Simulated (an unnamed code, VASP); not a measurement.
One calculation of TiAl, two programs

```
Ti Al
1.0
     3.65021    0.00000    0.00000
    -1.82510    3.16117    0.00000
     0.00000    0.00000    5.84568
Ti Al
2 2
Direct
  0.33333 0.66667 0.00000
  0.66667 0.33333 0.50000
  0.33333 0.66667 0.38210
  0.66667 0.33333 0.88210
```

Alike in both runs: task relaxation of cell and atoms; functional PBE; k mesh 6 × 6 × 4; occupations gaussian, width 0.1 eV; no spin polarisation.

```csv
,VASP,unnamed code
version,VASP 6.6.1,unnamed code
potentials or method,"VASP PAW PBE potentials, release 64 (Ti_sv, Al)","scalar-relativistic, plane waves, PAW"
plane-wave cutoff (eV),600,420
valence electrons in the cell,30,30
```

The unnamed code gave:

| Item | Value |
| --- | --- |
| gap on the k mesh at the Fermi level, each at its own relaxed structure (eV) | none |
| relaxed volume (Å³/atom) | 23.93 |
| relaxed length of the cell vector where the two differ most in proportion (Å) | 4.621 |

**Question.** What did VASP give for the same quantities?

**Answer.** gap on the k mesh at the Fermi level, each at its own relaxed structure (eV): none; relaxed volume (Å³/atom): 23.83; relaxed length of the cell vector where the two differ most in proportion (Å): 4.613.

A gap of «none» marks a metal or a gap that the smearing closes.

Noted on VASP's run: the volume moved by over 15 %.

Cost of the runs:

|  | VASP | unnamed code |
| --- | --- | --- |
| wall time | not given | 19 s |
| run on | 1 core | 1 thread |
| processor | AMD EPYC 7R13 (Zen 3) | Intel Xeon 6975P-C (Granite Rapids) |
| launch command | `mpirun -np 1 vasp_std > vasp.out` | `dft run input.yaml --threads 1 --pin off --max-ram 2560MiB --backend cpu --events-out ev --progress --plain --runs-dir out` |

Each time is that of a single run on a shared host, so it is rough. The unnamed code's time covers its whole relaxation, of 12 steps. The unnamed code was a development build. These times show the scale of the cost.
